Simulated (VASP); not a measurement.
A run of VASP 6.6.1 is set up as follows.

The input INCAR:

```
SYSTEM = TaAs
PREC     = Accurate       ! precision mode
ENCUT    = 500            ! plane-wave cutoff, eV
EDIFF    = 1E-6           ! SCF threshold, eV
ISMEAR   = 0              ! smearing method
SIGMA    = 0.1            ! smearing width, eV
LREAL    = .False.        ! projectors in reciprocal space
LASPH    = .True.         ! aspherical terms in the spheres
NELM     = 120            ! most SCF steps
ALGO     = Normal         ! electronic algorithm
ISIF     = 2              ! what is computed and relaxed
LWAVE    = .False.        ! write WAVECAR
LCHARG   = .False.        ! write CHGCAR
GGA      = PE             ! functional
NBANDS   = 15             ! bands
GGA_COMPAT= .False.
```

KPOINTS

```
regular mesh
0
Gamma
  15 15 14
  0 0 0
```

Contents of POSCAR:

```
TaAs
1.0
    3.5801385929      0.0000000000      0.0000000000
   -1.7900692964      3.1004909705      0.0000000000
    0.0000000000      0.0000000000      3.2653695618
Ta As
1 1
Direct
    0.6666666700      0.3333333300      0.0000000000
    0.0000000000      0.0000000000      0.5000000000
```

Potentials or basis: VASP PAW PBE potentials, release 64 (Ta_pv, As).

Run with:

```console
$ cat potpaw_PBE.64/Ta_pv/POTCAR potpaw_PBE.64/As/POTCAR > POTCAR
$ mpirun -np 1 vasp_std > vasp.out
```

(1) Estimate the band gap on the k mesh.

(2) Estimate the pressure.

Results:

(1) zero (bands 8 and 9 overlap by 0.93 eV).

(2) -0.7 GPa.

Caveat: the cell differs from its parent crystal (P replaced by As, lengths x 1.026, strained); the stress differs along the axes, from -6 to 10 GPa; spin-orbit coupling is left out, which moves the levels of the heavy elements.

Cost: the PBE single point behind this (2 atoms in its input) took 2.4 min of wall time on one MPI rank of Intel Xeon 8259CL. The host was shared, so the time is rough.
